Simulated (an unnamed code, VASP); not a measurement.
**One calculation of NiO, two programs**

The input INCAR:

```
SYSTEM = NiO
ALGO = Normal
EDIFF = 1E-6
ENCUT = 600
GGA = PS
GGA_COMPAT = .False.
ISIF = 2
ISMEAR = 0
ISPIN = 2
LASPH = .True.
LCHARG = .False.
LDAU = .True.
LDAUJ = 0 0
LDAUL = 2 -1
LDAUPRINT = 1
LDAUTYPE = 2
LDAUU = 7.2 0
LMAXMIX = 4
LORBIT = 11
LREAL = .False.
LWAVE = .False.
MAGMOM = 2 0
NBANDS = 19
NELM = 200
PREC = Accurate
SIGMA = 0.05
```

KPOINTS

```
k-points
0
Gamma
  6 6 6
  0 0 0
```

File POSCAR:

```
NiO
1.0
    0.0000000000      2.0913095126      2.0913095126
    2.0913095126      0.0000000000      2.0913095126
    2.0913095126      2.0913095126      0.0000000000
Ni O
1 1
Direct
    0.0000000000      0.0000000000      0.0000000000
    0.5000000000      0.5000000000      0.5000000000
```

Input for the unnamed code:

```yaml
crystal:
  lattice:
    - [0.0, 2.0913095126, 2.0913095126]
    - [2.0913095126, 0.0, 2.0913095126]
    - [2.0913095126, 2.0913095126, 0.0]
  atoms:
    - { symbol: Ni, position: [0.0, 0.0, 0.0], spin: 2.0 }
    - { symbol: O, position: [0.5, 0.5, 0.5] }
basis:
  ecutwfc: 420
  ecutrho_ratio: 4
kpoints:
  mp_grid: { grid: [6, 6, 6] }
hamiltonian:
  xc: pbesol
  hubbard: { sites: [{ species: Ni, l: d, u_eff: 7.2 }] }
scf:
  occupations: { method: gaussian, width: 0.05 }
output:
  forces: true
  stress: true
  eigenvalues: true
  populations: true
  hubbard: { sites: [{ species: Ni, l: d }] }
magnetization:
  spin_polarized: true
```

Alike in both runs: task single point; functional PBEsol; k mesh 6 × 6 × 6; occupations gaussian, width 0.05 eV; collinear spin; Hubbard terms Ni d U = 7.2 eV.

```csv
,VASP,unnamed code
version,VASP 6.6.1,unnamed code
potentials or method,"VASP PAW PBE potentials, release 64 (Ni, O)","scalar-relativistic, plane waves, PAW"
plane-wave cutoff (eV),600,420
valence electrons in the cell,16,24
```

The unnamed code gave:

```
gap on the k mesh at the Fermi level (eV)                     : 2.23
least direct gap on the mesh (eV)                             : 3.16
pressure (GPa)                                                : 3.6
net moment per atom (μB)                                      : 1.00
size of the moment on the site where the two differ most (μB) : 1.73
```

Q: Estimate VASP's values.

A: gap on the k mesh at the Fermi level (eV): 2.79; least direct gap on the mesh (eV): 3.45; pressure (GPa): -9.8; net moment per atom (μB): 1.00; size of the moment on the site where the two differ most (μB): 1.85.

VASP's potentials were made for PBE, not for PBEsol. Site moments also hang on the region over which each program counts them. The programs project onto different local orbitals, so the same U acts differently, and such runs can settle in different states. VASP's potentials hold 16 valence electrons a cell and the unnamed code's 24, so a difference there can come from the potentials and not from the codes.

The k mesh is coarse, so the values compare programs but aren't converged.

Cost of the runs:

- unnamed code: 3.8 s of wall time on 4 threads of an Intel Xeon at 2.5 GHz (Skylake/Cascade Lake), started by `dft run input.yaml --threads 4 --pin off --max-ram 9216MiB --backend cpu --events-out ev --progress --plain --runs-dir out`.

Each run was timed once on a host shared with other jobs, which can slow it. A time includes anything else that the run computed. The unnamed code was a development build. These times show the scale of the cost.
